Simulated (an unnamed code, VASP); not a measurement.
## One calculation of Ce2TiN3, two programs

```xyz
12
Lattice="-1.8701 -5.1532 6.2137 -3.7401 0.0000 0.0000 1.8701 -1.7177 -6.2137" Properties=species:S:1:pos:R:3 pbc="T T T"
Ce   -1.8701   -5.1532   -1.8483
Ce   -1.8701   -1.7177   -1.8483
Ce   -1.8701   -5.1532    1.8483
Ce   -1.8701   -1.7177    1.8483
Ti   -1.8701   -5.1532    6.2137
Ti    0.0000   -3.4355    0.0000
N    -3.7401   -5.1532    6.2137
N    -1.8701   -3.4355    0.0000
N    -3.7401   -3.4355    2.0590
N    -1.8701   -1.7177   -4.1547
N    -1.8701   -5.1532    4.1547
N     0.0000   -3.4355   -2.0590
```

Alike in both runs: functional PBE; k mesh 5 × 5 × 5; no spin polarisation.

The unnamed code relaxed the structure, and its values are those at the end. VASP's run is a single point on that final structure, the one shown.

|  | VASP | unnamed code |
| --- | --- | --- |
| version | VASP 6.6.1 | unnamed code |
| potentials or method | VASP PAW PBE potentials, release 64 (Ce, Ti_sv, N) | PAW plane waves |
| plane-wave cutoff (eV) | 520 | 420 |
| occupations | fermi-dirac, width 0.1 eV | fermi-dirac |
| valence electrons in the cell | 102 | 102 |

|  | VASP | unnamed code | unnamed code less VASP |
| --- | --- | --- | --- |
| pressure (GPa) | 18.6 | 18.7 | +0.06 |
| rms of the force components (eV/Å) | 0.006 | 0.004 | -0.0022 |

The unnamed code's warnings: stress scf threshold loose, structure snapped to symmetry.

Neither program's run includes spin-orbit coupling.
